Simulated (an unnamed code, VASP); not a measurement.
Two plane-wave programs on K2H

```xyz
3
Lattice="-2.3355 2.3355 3.8305 2.3355 -2.3355 3.8305 2.3355 2.3355 -3.8305" Properties=species:S:1:pos:R:3 pbc="T T T"
K     0.0000    0.0000    4.5430
K     0.0000    0.0000    3.1181
H     0.0000    0.0000    0.0000
```

Alike in both runs: task relaxation of cell and atoms; functional PBE; k mesh 6 × 6 × 6; occupations gaussian, width 0.1 eV; no spin polarisation.

```csv
,VASP,unnamed code
version,VASP 6.6.1,unnamed code
potentials or method,"VASP PAW PBE potentials, release 64 (K_sv, H)","scalar-relativistic, plane waves, PAW"
plane-wave cutoff (eV),600,420
valence electrons in the cell,19,19
```

```csv
,VASP,unnamed code,unnamed code less VASP
"gap on the k mesh at the Fermi level, each at its own relaxed structure (eV)",none,none,-
relaxed volume (Å³/atom),60.32,34.41,-25.915
relaxed length of the cell vector where the two differ most in proportion (Å),8.176,7.912,-0.2646
```

A gap of «none» marks a metal or a gap that the smearing closes. One of these differences is far larger than is usual between the two programs; its cause wasn't traced.

Noted on VASP's run: the volume moved by over 15 %.

Cost of the runs:

- unnamed code: 70 s of wall time on 1 thread of an Arm Neoverse V2, started by `dft run input.yaml --threads 1 --pin off --max-ram 2560MiB --backend cpu --events-out ev --progress --plain --runs-dir out`.

Each time is that of a single run on a shared host, so it is rough. The unnamed code's time covers its whole relaxation, of 28 steps. The unnamed code was a development build. These times show the scale of the cost.
